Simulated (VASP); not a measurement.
Set up this calculation in VASP 6.6.1, as the native input.

* Task: single point
* Functional: LDA
* Potentials or basis: VASP PAW LDA potentials, release 64 (Te, Bi_d, Se)
* Cutoff: 400 eV
* k mesh: 9 × 9 × 1
* Occupations: gaussian, width 0.05 eV
* Spin: no spin polarisation
* Dipole correction: yes
* Further INCAR settings: ALGO = Normal; EDIFF = 1e-06; NBANDS = 59; NELMDL = -8

The structure of Bi2Te2Se lies in POSCAR:

```
Bi2Te2Se
1.0
    4.2620158235      0.0000000000      0.0000000000
   -2.1310079117      3.6910139745      0.0000000000
    0.0000000000      0.0000000000     31.9104867613
Te Bi Se
4 4 2
Direct
    0.0000000000      0.0000000000      0.2356187094
    0.3333333333      0.6666666667      0.4583451088
    0.6666666667      0.3333333333      0.5416553634
    0.0000000000      0.0000000000      0.7643809466
    0.3333333333      0.6666666667      0.2899996409
    0.0000000000      0.0000000000      0.4032283897
    0.0000000000      0.0000000000      0.5967724812
    0.6666666667      0.3333333333      0.7099997017
    0.6666666667      0.3333333333      0.3466711353
    0.3333333333      0.6666666667      0.6533285233
```

These files were run (other wordings do the same):

INCAR

```
SYSTEM = Bi2Te2Se
PREC = Accurate
ENCUT = 400
EDIFF = 1E-6
ISMEAR = 0
SIGMA = 0.05
LREAL = .False.
LASPH = .True.
NELM = 120
ALGO = Normal
ISIF = 2
LWAVE = .False.
LCHARG = .False.
LDIPOL = .True.
IDIPOL = 3
DIPOL = 0.5 0.5 0.500
GGA = CA
NBANDS = 59
GGA_COMPAT = .False.
NELMDL = -8
```

KPOINTS

```
Automatic mesh
0
Gamma
  9 9 1
  0 0 0
```

Potentials or basis: VASP PAW LDA potentials, release 64 (Te, Bi_d, Se).

Command:

```console
$ cat potpaw_LDA.64/Te/POTCAR potpaw_LDA.64/Bi_d/POTCAR potpaw_LDA.64/Se/POTCAR > POTCAR
$ mpirun -np 1 vasp_std > vasp.out
```

It gave:

```json
{"Largest force": "0.042 eV/Å", "Band gap on the k mesh": "0.46 eV"}
```

Caveat: spin-orbit coupling is left out, which moves the levels of the heavy elements.

Wall time 10 min on 1 thread of Oxide Virtual Turin-like Processor, with other jobs on the host, peak memory 0.4 GiB.
